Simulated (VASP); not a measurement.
Li: single point with PBEsol

The system is Li.

```
Li
1.0
     4.71842    0.00000    0.00000
    -2.35117    8.41548    0.00000
    -2.35567   -3.68325    9.91733
Li
3
Cartesian
  0.0183 2.9165 7.8672
  2.3399 2.3724 4.9782
  0.0148 1.8616 2.0497
```

| Quantity | Value |
| --- | --- |
| Program | VASP 6.6.1 |
| Task | single point |
| Functional | PBEsol |
| Potentials or basis | VASP PAW PBE potentials, release 64 (Li_sv) |
| Cutoff | 650 eV |
| k mesh | 6 × 4 × 4 |
| Occupations | gaussian, width 0.1 eV |
| Spin | no spin polarisation |
| Dipole correction | no |
| Further INCAR settings | ALGO = Normal; EDIFF = 1e-06; NBANDS = 12 |

```
Pressure               : -0.7 GPa
Largest force          : 0.200 eV/Å
Band gap on the k mesh : zero (an odd number of electrons rules out a gap without spin polarisation)
```

Forces on the atoms (eV/Å):
```
Li  -0.003 -0.023 -0.196
Li   0.005  0.003 -0.003
Li  -0.002  0.020  0.199
```

Stress tensor (GPa, compression positive):
```
-1.33  0.00  0.00
 0.00 -0.16 -0.15
 0.00 -0.15 -0.75
```

Levels at points of the mesh, in eV from the Fermi level:
```csv
k point,band 2,band 3,band 4,band 5,band 6,band 7,band 8,band 9
"(0.00, 0.00, 0.00)",-48.20,-47.90,-1.40,-0.37,0.19,1.27,1.48,2.04
"(0.50, 0.00, 0.00)",-48.20,-47.90,0.10,0.24,0.59,0.83,2.13,2.26
"(0.00, 0.50, 0.00)",-48.20,-47.90,-1.27,-0.66,0.68,0.75,1.36,1.65
"(0.50, 0.50, 0.00)",-48.20,-47.90,0.04,0.15,0.77,1.25,1.40,2.21
"(0.00, 0.00, 0.50)",-48.20,-47.90,-1.26,-0.84,1.01,1.18,1.27,2.03
"(0.50, 0.00, 0.50)",-48.20,-47.90,0.04,0.15,0.76,1.25,1.41,2.21
"(0.00, 0.50, 0.50)",-48.20,-47.90,-1.29,-0.51,0.27,0.66,1.84,1.94
"(0.50, 0.50, 0.50)",-48.20,-47.90,0.10,0.24,0.59,0.83,2.13,2.26
```

Run time: 5 min on 1 thread of Intel(R) Xeon(R) Processor (Emerald Rapids), with other jobs on the host, peak memory 0.71 GiB.

Caveat: the PAW data sets were made with another functional, which shifts forces and pressure a little.
